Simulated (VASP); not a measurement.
CaRu:

```
Ca Ru
1.0
     0.00000    2.75501    2.75501
     2.75501    0.00000    2.75501
     2.75501    2.75501    0.00000
Ca Ru
1 1
Cartesian
  0.0000 0.0000 0.0000
  2.7550 2.7550 2.7550
```

| Item | Value |
| --- | --- |
| Program | VASP 6.6.1 |
| Task | relaxation of cell and atoms |
| Functional | PBE |
| Potentials or basis | VASP PAW PBE potentials, release 64 (Ca_sv, Ru_pv) |
| Cutoff | 500 eV |
| k mesh | 6 × 6 × 6 |
| Occupations | gaussian, width 0.1 eV |
| Spin | no spin polarisation |

At the start: pressure 5.4 GPa; volume 20.91 Å³/atom.

Q: How do energy, volume and symmetry change on relaxing?

A: Over 3 steps the energy falls by 29.9 meV/atom and the volume is 22.83 Å³/atom (+9.2 %); space group Fm-3m (No. 225, to 0.1 Å) before and after.

The path:
| step | energy change (eV) | largest force (eV/Å) | pressure (GPa) | volume (Å³) |
| --- | --- | --- | --- | --- |
| 1 | 0.0000 | 0.0000 | 5.35 | 41.82 |
| 2 | -0.0589 | 0.0000 | -0.56 | 46.19 |
| 3 | -0.0598 | 0.0000 | 0.02 | 45.66 |

Final structure:
```
CELL_PARAMETERS angstrom
0.00000 2.83695 2.83695
2.83695 0.00000 2.83695
2.83695 2.83695 0.00000
ATOMIC_POSITIONS crystal
Ca 0.00000 0.00000 0.00000
Ru 0.50000 0.50000 0.50000
```

Run time: the PBE cell relaxation behind this (2 atoms in its input) took 38 s of wall time on one MPI rank of Intel Xeon 8481C. Launch command: `mpirun -np 1 vasp_std > vasp.out`. The host was shared, so the time is rough.
